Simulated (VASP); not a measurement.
# InSb in VASP: a series of runs

Runs on InSb. Level: PBE+D3(BJ). Tasks: single point.

Everything below comes from runs of VASP 6.6.1. Logs are shortened: lines on timing, memory, paths and dates and some standing lists are left out, and cuts for length are marked.

## 1. The cell of the first run

The cell holds a slab with vacuum, 4 atoms: a = 4.645 Å, b = 4.645 Å, c = 19.049 Å, α = 90.00°, β = 90.00°, γ = 120.00°.

## 2. Single point, PBE+D3(BJ)

The input, INCAR:

```
ALGO = Normal
DIPOL = 0.5 0.5 0.387
EDIFF = 1E-6
ENCUT = 400
GGA = PE
GGA_COMPAT = False
IDIPOL = 3
ISIF = 2
ISMEAR = 0
IVDW = 12
LASPH = True
LCHARG = True
LDIPOL = True
LELF = True
LREAL = False
LVACPOTAV = True
LVHAR = True
LWAVE = False
NBANDS = 26
NELM = 120
NELMDL = -8
PREC = Accurate
SIGMA = 0.05
```

The input, KPOINTS:

```
k-points
0
Gamma
  6 6 1
```

The input, POSCAR:

```
InSb
1.0
    4.6453220953      0.0000000000      0.0000000000
   -2.3226610477      4.0229669433      0.0000000000
    0.0000000000      0.0000000000     19.0491157136
In Sb
2 2
Direct
    0.3333333333      0.6666666667      0.2768925307
    0.6666666667      0.3333333333      0.5380362988
    0.6666666667      0.3333333333      0.2362314381
    0.3333333333      0.6666666667      0.4973752062
```

Potentials or basis: VASP PAW PBE potentials, release 64 (In_d, Sb).

Launch:

```console
cat potpaw_PBE.64/In_d/POTCAR potpaw_PBE.64/Sb/POTCAR > POTCAR
mpirun -np 1 vasp_std > vasp.out
```

OUTCAR:

```text
EDIFF = 1E-6
   ENCUT = 400
   GGA = PE
   ISIF = 2
   ISMEAR = 0
   IVDW = 12
   LASPH = True
   LREAL = False
   NELM = 120
   NELMDL = -8
   PREC = Accurate
 IVDW          = 12

 ion  position               nearest neighbor table
   1  0.333  0.667  0.277-   3 2.79   3 2.79   3 2.79
   2  0.667  0.333  0.538-   4 2.79   4 2.79   4 2.79
   3  0.667  0.333  0.236-   1 2.79   1 2.79   1 2.79
   4  0.333  0.667  0.497-   2 2.79   2 2.79   2 2.79

  LATTYP: Found a hexagonal cell.
 ALAT       =     4.6453220953
 C/A-ratio  =     4.1007093422

  Lattice vectors:

 A1 = (   4.6453220953,   0.0000000000,   0.0000000000)
 A2 = (  -2.3226610477,   4.0229669433,   0.0000000000)
 A3 = (   0.0000000000,   0.0000000000,  19.0491157136)

Analysis of symmetry for initial positions (statically):
=====================================================================
 Subroutine PRICEL returns:
 Original cell was already a primitive cell.

 Routine SETGRP: Setting up the symmetry group for a
 hexagonal supercell.

 Subroutine GETGRP returns: Found  6 space group operations
 (whereof  6 operations were pure point group operations)
 out of a pool of 24 trial point group operations.

The static configuration has the point symmetry C_3v.

Analysis of symmetry for dynamics (positions and initial velocities):
=====================================================================
 Subroutine PRICEL returns:
 Original cell was already a primitive cell.

 Routine SETGRP: Setting up the symmetry group for a
 hexagonal supercell.

 Subroutine GETGRP returns: Found  6 space group operations
 (whereof  6 operations were pure point group operations)
 out of a pool of 24 trial point group operations.

The dynamic configuration has the point symmetry C_3v.

 Subroutine INISYM returns: Found  6 space group operations
 (whereof  6 operations are pure point group operations),
 and found     1 'primitive' translations

----------------------------------------------------------------------------------------

                                     Primitive cell

  volume of cell :     355.9894

  direct lattice vectors                    reciprocal lattice vectors
     4.645322095  0.000000000  0.000000000     0.215270326  0.124286380  0.000000000
    -2.322661048  4.022966943  0.000000000     0.000000000  0.248572761  0.000000000
     0.000000000  0.000000000 19.049115714     0.000000000  0.000000000  0.052495875

  length of vectors
     4.645322095  4.645322095 19.049115714     0.248572761  0.248572761  0.052495875

[... 63 lines left out ...]
   LASPH  =      T    aspherical Exc in radial PAW
   ENCUT  =  400.0 eV  29.40 Ry    5.42 a.u.   7.58  7.58 31.06*2*pi/ulx,y,z
   NELM   =    120;   NELMIN=  2; NELMDL= -8     # of ELM steps
   EDIFF  = 0.1E-05   stopping-criterion for ELM
   LREAL  =      F    real-space projection
[... 7 lines left out ...]
   TEBEG  =    0.0;   TEEND  =   0.0 temperature during run
   PSTRESS=    0.0 pullay stress
   NELECT =      36.0000    total number of electrons
   NUPDOWN=      -1.0000    fix difference up-down
   EMIN   =  10.00;   EMAX   =-10.00  energy-range for DOS
   EFERMI =   0.00;   METHOD = LEGACY
   ISMEAR =     0;   SIGMA  =   0.05  broadening in eV -4-tet -1-fermi 0-gaus
   EFERMI_NEDOS =   21; number of points for ismear=-14 and -15
   IALGO  =     38    algorithm
   IMIX   =      4    mixing-type and parameters
     AMIX     =   0.40;   BMIX     =  1.00
     AMIX_MAG =   1.60;   BMIX_MAG =  1.00
  volume/ion in A,a.u.               =      89.00       600.58
  Fermi-wavevector in a.u.,A,eV,Ry     =   0.762717  1.441326  7.915011  0.581737
  Thomas-Fermi vector in A             =   1.862240
   LORBIT       =      0    0 simple, 1 ext, 2 COOP (PROOUT), +10 PAW based schemes
   GGA     = PE    functional components
   LHFCALC =     F    Hartree Fock is set to
   AEXX    =    0.0000 exact exchange contribution
   IVDW    =    12    specifies the selected vdW correction
   LEPSILON=     F    determine dielectric tensor
   LRPA    =     F    only Hartree local field effects (RPA)
 non-spin polarized calculation
 Gauss-broadening in eV      SIGMA  =   0.05
  energy-cutoff  :      400.00
  volume of cell :      355.99
 maximum number of plane-waves:      6493
   NGX = 15   NGY = 15   NGZ = 63

 number of electron      36.0000005 magnetization

 dipolmoment           0.000000      0.000000     -0.154460 electrons x Angstroem

 Free energy of the ion-electron system (eV)
  ---------------------------------------------------
  ext. energy  EPLUGINS =         0.00000000
  ---------------------------------------------------
  free energy    TOTEN  =       -12.43025594 eV

  energy without entropy =      -12.42852034  energy(sigma->0) =      -12.42938814

 E-fermi :  -0.7879     XC(G=0):  -4.2073

 val. band max:       -0.8211144617   @ k =   0.0000   0.0000   0.0000
 cond. band min:      -0.7741417881   @ k =   0.0000   0.0000   0.0000
 fundamental gap:      0.0469726736
 Fermi energy:        -0.7879419983

 k-point     1 :       0.0000    0.0000    0.0000
  band No.  band energies     occupation
      1     -15.7896      2.00000
      2     -15.7253      2.00000
      3     -15.7253      2.00000
      4     -15.6490      2.00000
      5     -15.6490      2.00000
      6     -15.0450      2.00000
[... 192 lines left out ...]
     25       4.4650      0.00000
     26       4.6147      0.00000

------------------------ aborting loop because EDIFF is reached ----------------------------------------

 Edisp (eV)   -0.73173

 E8    (eV) :    -0.3597

  FORCE on cell =-STRESS in cart. coord.  units (eV):
  Direction    XX          YY          ZZ          XY          YZ          ZX
  --------------------------------------------------------------------------------------
  -------------------------------------------------------------------------------------
  Total       0.00364     0.00364    -0.90225    -0.00000     0.00000    -0.00000
  in kB       0.01637     0.01637    -4.06069    -0.00000     0.00000    -0.00000
  external pressure =       -1.34 kB  Pullay stress =        0.00 kB

 VOLUME and BASIS-vectors are now :
 -----------------------------------------------------------------------------
  energy-cutoff  :      400.00
  volume of cell :      355.99
      direct lattice vectors                 reciprocal lattice vectors
     4.645322095  0.000000000  0.000000000     0.215270326  0.124286380  0.000000000
    -2.322661048  4.022966943  0.000000000     0.000000000  0.248572761  0.000000000
     0.000000000  0.000000000 19.049115714     0.000000000  0.000000000  0.052495875

 POSITION                                       TOTAL-FORCE (eV/Angst)
 -----------------------------------------------------------------------------------
     -0.00000      2.68198      5.27456        -0.000000      0.000000      0.227379
      2.32266      1.34099     10.24912         0.000000     -0.000000     -0.083514
      2.32266      1.34099      4.50000        -0.000000     -0.000000     -0.033741
     -0.00000      2.68198      9.47456         0.000000     -0.000000     -0.110124
 -----------------------------------------------------------------------------------
    total drift:                                0.000000      0.000000      0.001892

  FREE ENERGIE OF THE ION-ELECTRON SYSTEM (eV)
  ---------------------------------------------------
  free  energy   TOTEN  =       -13.1619842390 eV

  energy  without entropy=      -13.1602486406  energy(sigma->0) =      -13.16111644

 vacuum level on the upper side and lower side of the slab         2.827         4.322
```

OSZICAR:

```text
N       E                     dE             d eps       ncg     rms          rms(c)
DAV:   1     0.238202010353E+03    0.23820E+03   -0.12413E+04   396   0.901E+02
DAV:   2     0.631754686832E+01   -0.23188E+03   -0.22771E+03   426   0.259E+02
DAV:   3    -0.122568726516E+02   -0.18574E+02   -0.18498E+02   446   0.100E+02
[... 17 lines left out ...]
DAV:  21    -0.124301963272E+02   -0.20330E-04   -0.39204E-07   352   0.446E-03    0.189E-03
DAV:  22    -0.124302426828E+02   -0.46356E-04   -0.15641E-06   332   0.349E-03    0.743E-04
DAV:  23    -0.124302507247E+02   -0.80419E-05   -0.21809E-07   340   0.198E-03    0.484E-04
DAV:  24    -0.124302554481E+02   -0.47233E-05   -0.30655E-07   274   0.141E-03    0.375E-04
DAV:  25    -0.124302559378E+02   -0.48972E-06   -0.55026E-08   308   0.715E-04
   1 F= -.13161984E+02 E0= -.13161116E+02  d E =-.173560E-02
```

Wall time 96 s (1 thread of Intel Xeon 8481C, shared host); peak memory 0.34 GiB.

What came out:

```yaml
Free_energy: -13.1620 eV
Largest_force: 0.227 eV/Å
Band_gap_on_the_k_mesh: 0.05 eV
Dispersion_energy_per_atom: -0.183 eV
```

Forces in eV/Å, atoms in the order of the input:
```
In   0.000  0.000  0.227
In   0.000  0.000 -0.084
Sb   0.000  0.000 -0.034
Sb   0.000  0.000 -0.110
```

Levels at points of the mesh, in eV from the valence-band top:
```csv
k point,band 16,band 17,band 18,band 19,band 20,band 21
"(0.00, 0.00, 0.00)",-0.74,0.00,0.00,0.05,0.74,1.99
"(0.50, 0.00, 0.00)",-1.42,-1.16,-0.45,0.42,1.44,1.60
```

Caveat: semilocal functionals underestimate gaps, and a narrow one can read as zero; spin-orbit coupling is left out, which moves the levels of the heavy elements.

## 3. Single point, PBE+D3(BJ)

The input, INCAR:

```
SYSTEM = InSb
PREC = Accurate ; ENCUT = 400
EDIFF = 1E-6 ; ISMEAR = 0
SIGMA = 0.05 ; LREAL = .FALSE.
LASPH = .TRUE. ; NELM = 120
ALGO = Normal ; ISIF = 2
LWAVE = .FALSE. ; LCHARG = .FALSE.
LDIPOL = .TRUE. ; IDIPOL = 3
DIPOL = 0.5 0.5 0.387 ; GGA = PE
IVDW = 12 ; NBANDS = 26
GGA_COMPAT = .FALSE. ; NELMDL = -8
```

The input, KPOINTS:

```
Automatic mesh
0
G
  6 6 1
  0 0 0
```

POSCAR is that of step 2.

Potentials or basis: VASP PAW PBE potentials, release 64 (In_d, Sb).

Launch:

```console
cat potpaw_PBE.64/In_d/POTCAR potpaw_PBE.64/Sb/POTCAR > POTCAR
mpirun -np 1 vasp_std > vasp.out
```

It took 76 s on 1 thread of Intel Xeon 8481C, shared host; peak memory 0.34 GiB.

The run converged. Its results:

```yaml
Free_energy: -13.1620 eV
Largest_force: 0.227 eV/Å
Band_gap_on_the_k_mesh: 0.05 eV
Dispersion_energy_per_atom: -0.183 eV
```

Forces on the atoms (eV/Å):
```
In   0.000  0.000  0.227
In   0.000  0.000 -0.084
Sb   0.000  0.000 -0.034
Sb   0.000  0.000 -0.110
```

Levels at points of the mesh, in eV from the valence-band top:
| k point | band 14 | band 15 | band 16 | band 17 | band 18 | band 19 | band 20 | band 21 | band 22 | band 23 |
| --- | --- | --- | --- | --- | --- | --- | --- | --- | --- | --- |
| (0.00, 0.00, 0.00) | -2.21 | -0.74 | -0.74 | 0.00 | 0.00 | 0.05 | 0.74 | 1.99 | 3.37 | 3.37 |
| (0.50, 0.00, 0.00) | -4.99 | -1.90 | -1.42 | -1.16 | -0.45 | 0.42 | 1.44 | 1.60 | 2.42 | 4.42 |

Caveat: semilocal functionals underestimate gaps, and a narrow one can read as zero; spin-orbit coupling is left out, which moves the levels of the heavy elements.

## 4. Single point, PBE+D3(BJ) (layers slid over each other)

The input, INCAR:

```
PREC = Accurate ; ENCUT = 400
EDIFF = 1E-6 ; ISMEAR = 0
SIGMA = 0.05 ; LREAL = False
LASPH = True ; NELM = 120
ALGO = Normal ; ISIF = 2
LWAVE = False ; LCHARG = False
LDIPOL = True ; IDIPOL = 3
DIPOL = 0.5 0.5 0.387 ; GGA = PE
IVDW = 12 ; NBANDS = 26
GGA_COMPAT = False ; NELMDL = -8
```

The input, KPOINTS:

```
regular mesh
0
Gamma
  6 6 1
```

The input, POSCAR:

```
InSb
1.0
    4.6453220953      0.0000000000      0.0000000000
   -2.3226610477      4.0229669433      0.0000000000
    0.0000000000      0.0000000000     19.0491157136
In Sb
2 2
Direct
    0.3333333333      0.6666666667      0.2768925307
    1.3333333333      0.6666666667      0.5380362988
    0.6666666667      0.3333333333      0.2362314381
    1.0000000000      1.0000000000      0.4973752062
```

Potentials or basis: VASP PAW PBE potentials, release 64 (In_d, Sb).

Launch:

```console
cat potpaw_PBE.64/In_d/POTCAR potpaw_PBE.64/Sb/POTCAR > POTCAR
mpirun -np 1 vasp_std > vasp.out
```

OUTCAR:

```text
PREC = Accurate
   ENCUT = 400
   EDIFF = 1E-6
   ISMEAR = 0
   LREAL = False
   LASPH = True
   NELM = 120
   ISIF = 2
   GGA = PE
   IVDW = 12
   NELMDL = -8
 IVDW          = 12

 ion  position               nearest neighbor table
   1  0.333  0.667  0.277-   3 2.79   3 2.79   3 2.79
   2  0.333  0.667  0.538-   4 2.79   4 2.79   4 2.79
   3  0.667  0.333  0.236-   1 2.79   1 2.79   1 2.79
   4  0.000  0.000  0.497-   2 2.79   2 2.79   2 2.79

  LATTYP: Found a hexagonal cell.
 ALAT       =     4.6453220953
 C/A-ratio  =     4.1007093422

  Lattice vectors:

[... 387 lines left out ...]
  -------------------------------------------------------------------------------------
  Total      -0.15762    -0.15762    -0.72306     0.00000     0.00000     0.00000
  in kB      -0.70937    -0.70937    -3.25421     0.00000     0.00000     0.00000
  external pressure =       -1.56 kB  Pullay stress =        0.00 kB

 VOLUME and BASIS-vectors are now :
 -----------------------------------------------------------------------------
  energy-cutoff  :      400.00
  volume of cell :      355.99
      direct lattice vectors                 reciprocal lattice vectors
     4.645322095  0.000000000  0.000000000     0.215270326  0.124286380  0.000000000
    -2.322661048  4.022966943  0.000000000     0.000000000  0.248572761  0.000000000
     0.000000000  0.000000000 19.049115714     0.000000000  0.000000000  0.052495875

 POSITION                                       TOTAL-FORCE (eV/Angst)
 -----------------------------------------------------------------------------------
     -0.00000      2.68198      5.27456         0.000000     -0.000000      0.129662
     -0.00000      2.68198     10.24912        -0.000000      0.000000     -0.007696
      2.32266      1.34099      4.50000         0.000000     -0.000000      0.024137
      0.00000      0.00000      9.47456        -0.000000     -0.000000     -0.146103
 -----------------------------------------------------------------------------------
    total drift:                                0.000000      0.000000      0.002626

  FREE ENERGIE OF THE ION-ELECTRON SYSTEM (eV)
  ---------------------------------------------------
  free  energy   TOTEN  =       -13.1353103321 eV

  energy  without entropy=      -13.1351390556  energy(sigma->0) =      -13.13522469

 vacuum level on the upper side and lower side of the slab         2.936         4.197
```

stdout:

```text
POSCAR found type information on POSCAR InSb
 POSCAR found :  2 types and       4 ions
 scaLAPACK will be used
 LDA part: xc-table for (Slater+PW92), standard interpolation
 POSCAR, INCAR and KPOINTS ok, starting setup
 FFT: planning ... GRIDC
 FFT: planning ... GRID_SOFT
 FFT: planning ... GRID
 WAVECAR not read
 entering main loop
```

Wall time 97 s (1 thread of Intel Xeon (Emerald Rapids), shared host); peak memory 0.34 GiB.

What came out:

```yaml
Free_energy: -13.1353 eV
Largest_force: 0.146 eV/Å
Band_gap_on_the_k_mesh: 0.16 eV
Dispersion_energy_per_atom: -0.184 eV
```

Forces on the atoms (eV/Å):
```
In   0.000  0.000  0.130
In   0.000  0.000 -0.008
Sb   0.000  0.000  0.024
Sb   0.000  0.000 -0.146
```

Caveat: the cell differs from its parent crystal (layers slid over each other); semilocal functionals underestimate gaps, and a narrow one can read as zero; spin-orbit coupling is left out, which moves the levels of the heavy elements.
